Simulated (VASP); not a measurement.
Here is a VASP 6.6.1 calculation.

INCAR

```
  PREC = Accurate
  ENCUT = 750
  EDIFF = 1E-6
  ISMEAR = 0
  SIGMA = 0.01
  LREAL = False
  LASPH = True
  NELM = 120
  ALGO = Normal
  ISIF = 2
  LWAVE = False
  LCHARG = True
  GGA = PE
  LELF = True
  LVHAR = True
  NBANDS = 45
  GGA_COMPAT = False
```

KPOINTS

```
Automatic mesh
0
Gamma
  6 6 6
```

POSCAR

```
MgZn3O4
1.0
    4.6135446448      0.0000000000      0.0000000000
    0.0000000000      4.6135446448      0.0000000000
    0.0000000000      0.0000000000      4.6135446448
Mg Zn O
1 3 4
Direct
    0.5000000000      0.5000000000      0.5000000000
    0.5000000000      0.0000000000      0.0000000000
    0.0000000000      0.0000000000      0.5000000000
    0.0000000000      0.5000000000      0.0000000000
    0.2516596075      0.7483403925      0.2516596075
    0.2516596075      0.2516596075      0.7483403925
    0.7483403925      0.7483403925      0.7483403925
    0.7483403925      0.2516596075      0.2516596075
```

Potentials or basis: VASP PAW PBE potentials, release 64 (Mg_sv, Zn, O).

Launch:

```console
$ cat potpaw_PBE.64/Mg_sv/POTCAR potpaw_PBE.64/Zn/POTCAR potpaw_PBE.64/O/POTCAR > POTCAR
$ mpirun -np 1 vasp_std > vasp.out
```

Predict the pressure.

0.5 GPa.

Estimate the band gap on the k mesh.

1.28 eV.

Forces on the atoms (eV/Å):
```
Mg   0.000  0.000  0.000
Zn   0.000  0.000  0.000
Zn   0.000  0.000  0.000
Zn   0.000  0.000  0.000
O    0.018 -0.018  0.018
O    0.018  0.018 -0.018
O   -0.018 -0.018 -0.018
O   -0.018  0.018  0.018
```

Timing: the PBE single point behind this (8 atoms in its input) took 3.5 min of wall time on one MPI rank of Intel Xeon Platinum 8375C (Ice Lake). The host was shared with other jobs, which can slow a run.
